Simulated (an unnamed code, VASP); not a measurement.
Two plane-wave programs on Te

The input INCAR:

```
SYSTEM = Te
PREC = Accurate
ENCUT = 600
EDIFF = 1E-6
ISMEAR = -1
SIGMA = 0.1
LREAL = .False.
LASPH = .True.
NELM = 100
ALGO = Normal
ISIF = 3
LWAVE = .False.
LCHARG = .False.
GGA = PE
IBRION = 2
NSW = 60
EDIFFG = -0.005
```

Contents of KPOINTS:

```
Automatic mesh
0
Gamma
  10 10 10
  0 0 0
```

File POSCAR:

```
Te
1.0
    0.0000000000      3.3095529740      3.3095529740
    3.3095529740      0.0000000000      3.3095529740
    3.3095529740      3.3095529740      0.0000000000
Te
2
Direct
   -0.1250000000     -0.1250000000     -0.1250000000
    0.1250000000      0.1250000000      0.1250000000
```

Input for the unnamed code:

```yaml
crystal:
  lattice:
    - [0.0, 3.309552974, 3.309552974]
    - [3.309552974, 0.0, 3.309552974]
    - [3.309552974, 3.309552974, 0.0]
  atoms:
    - { symbol: Te, position: [-0.125, -0.125, -0.125] }
    - { symbol: Te, position: [0.125, 0.125, 0.125] }
kpoints:
  mp_grid: { grid: [10, 10, 10] }
scf:
  occupations: { method: fermi_dirac, width: 0.1 }
hamiltonian:
  xc: pbe
  pseudopotentials: { kind: paw }
output:
  forces: true
  stress: true
relax:
  f_tol: 0.005
  max_steps: 40
  cell: {}
```

Alike in both runs: task relaxation of cell and atoms; functional PBE; k mesh 10 × 10 × 10; occupations fermi-dirac, width 0.1 eV; no spin polarisation.

|  | VASP | unnamed code |
| --- | --- | --- |
| version | VASP 6.6.1 | unnamed code |
| potentials or method | VASP PAW PBE potentials, release 64 (Te) | PAW with the unnamed code's default frozen-core files, scalar-relativistic |
| plane-wave cutoff (eV) | 600 | 420 |
| valence electrons in the cell | 12 | 32 |

```csv
,VASP,unnamed code,unnamed code less VASP
relaxed volume (Å³/atom),46.35,46.38,+0.035
relaxed length of the cell vector where the two differ most in proportion (Å),5.080,5.081,+0.0013
```

VASP's potentials hold 12 valence electrons a cell and the unnamed code's 32, so a difference there can come from the potentials and not from the codes.

Neither program's run includes spin-orbit coupling. Noted on VASP's run: the volume moved by over 15 %.

Run times:

- unnamed code: 12 s of wall time on 1 thread of an Intel Xeon 6975P-C (Granite Rapids), started by `dft run input.yaml --threads 1 --pin off --max-ram 2048MiB --backend cpu --events-out ev --progress --plain --runs-dir out`.

Each time is that of a single run on a shared host, so it is rough. The unnamed code's time covers its whole relaxation, of 8 steps. The unnamed code was a development build.
